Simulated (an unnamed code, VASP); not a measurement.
Mo: VASP beside the unnamed code

Contents of INCAR:

```
  PREC = Accurate
  ENCUT = 520
  EDIFF = 1E-6
  ISMEAR = 0
  SIGMA = 0.15
  LREAL = F
  LASPH = T
  NELM = 100
  ALGO = Fast
  ISIF = 2
  LWAVE = F
  LCHARG = F
  GGA = PE
  NBANDS = 36
```

The input KPOINTS:

```
regular mesh
0
Gamma
  17 17 5
```

POSCAR

```
Mo
1.0
   -1.5802339368      1.5802339368     -1.5802339368
   -1.5802339368     -1.5802339368      1.5802339368
    0.0000000000      6.1441590519      6.1441590519
Mo
4
Direct
    0.0000000000      0.0000000000      0.9001750658
    0.5000000000      0.5000000000      0.1285964380
    0.0000000000      0.0000000000      0.3857893139
    0.5000000000      0.5000000000      0.6429821899
```

Input for the unnamed code:

```yaml
crystal:
  lattice:
    - [-1.5802339368, 1.5802339368, -1.5802339368]
    - [-1.5802339368, -1.5802339368, 1.5802339368]
    - [0.0, 6.1441590519, 6.1441590519]
  atoms:
    - { symbol: Mo, position: [0.0, 0.0, 0.9001750658] }
    - { symbol: Mo, position: [0.5, 0.5, 0.128596438] }
    - { symbol: Mo, position: [0.0, 0.0, 0.3857893139] }
    - { symbol: Mo, position: [0.5, 0.5, 0.6429821899] }
basis:
  ecutwfc: 420
kpoints:
  mp_grid: { grid: [17, 17, 5] }
hamiltonian:
  xc: pbe
  pseudopotentials: { kind: paw, paw: { folder: soft_1 } }
scf:
  occupations: { method: gaussian, width: 0.15 }
output:
  forces: true
  stress: true
  eigenvalues: true
```

Alike in both runs: task single point; functional PBE; k mesh 17 × 17 × 5; occupations gaussian, width 0.15 eV; no spin polarisation.

```csv
,VASP,unnamed code
version,VASP 6.6.1,unnamed code
potentials or method,"VASP PAW PBE potentials, release 64 (Mo_sv)","scalar-relativistic, plane waves, PAW"
plane-wave cutoff (eV),520,420
valence electrons in the cell,56,56
```

The unnamed code gave:

| Quantity | Value |
| --- | --- |
| gap on the k mesh at the Fermi level (eV) | none |
| pressure (GPa) | 9.6 |
| traceless stress, the component that is largest in VASP (GPa) | 3.67 |
| rms of the force components (eV/Å) | 0.907 |

Estimate VASP's values.

gap on the k mesh at the Fermi level (eV): none; pressure (GPa): 10.2; traceless stress, the component that is largest in VASP (GPa): 3.71; rms of the force components (eV/Å): 0.919.

Atom by atom the forces differ by 0.012 eV/Å (rms over components). A gap of «none» marks a metal or a gap that the smearing closes.

Run times:

|  | VASP | unnamed code |
| --- | --- | --- |
| wall time | not given | 25 s |
| run on | 1 core | 2 threads |
| processor | Intel Xeon 6975P-C (Granite Rapids) | Arm Neoverse N1 |
| launch command | `mpirun -np 1 vasp_std > vasp.out` | `dft run input.yaml --threads 2 --pin off --max-ram 4096MiB --backend cpu --events-out ev --progress --plain --runs-dir out` |

Each time is that of a single run on a host shared with other jobs, which can slow it. A time includes anything else that the run computed. The unnamed code was a development build. These times show the scale of the cost.
